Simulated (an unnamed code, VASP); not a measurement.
ScBPt3 in VASP and in the unnamed code

```
Sc B Pt
1.0
     4.26680   -0.22457   -0.22457
    -0.22457    4.26680   -0.22457
    -0.22457   -0.22457    4.26680
Sc B Pt
1 1 3
Direct
  0.00000 0.00000 0.00000
  0.50000 0.50000 0.50000
  0.00000 0.50000 0.50000
  0.50000 0.50000 0.00000
  0.50000 0.00000 0.50000
```

Alike in both runs: task single point; functional PBE; k mesh 12 × 12 × 12; occupations gaussian, width 0.15 eV; no spin polarisation.

|  | VASP | unnamed code |
| --- | --- | --- |
| version | VASP 6.6.1 | unnamed code |
| potentials or method | VASP PAW PBE potentials, release 64 (Sc_sv, B, Pt) | scalar-relativistic, plane waves, PAW |
| plane-wave cutoff (eV) | 520 | 420 |
| valence electrons in the cell | 44 | 68 |

```csv
,VASP,unnamed code,unnamed code less VASP
gap on the k mesh at the Fermi level (eV),none,none,-
pressure (GPa),0.3,0.3,-0.01
"traceless stress, the component that is largest in VASP (GPa)",-0.51,-0.51,+0.004
```

A gap of «none» marks a metal or a gap that the smearing closes. The functional is the same, so the differences come from potentials, cutoffs and numerics. VASP's potentials hold 44 valence electrons a cell and the unnamed code's 68, so a difference there can come from the potentials and not from the codes.

Neither program's run includes spin-orbit coupling.

Run times:

- unnamed code: 25 s of wall time on 1 thread of an Arm Neoverse V1, started by `dft run input.yaml --threads 1 --pin off --max-ram 2560MiB --backend cpu --events-out ev --progress --plain --runs-dir out`.

Each run was timed once on a shared host, so it is rough. A run may also have computed things that aren't shown. The unnamed code was a development build. These times show the scale of the cost.
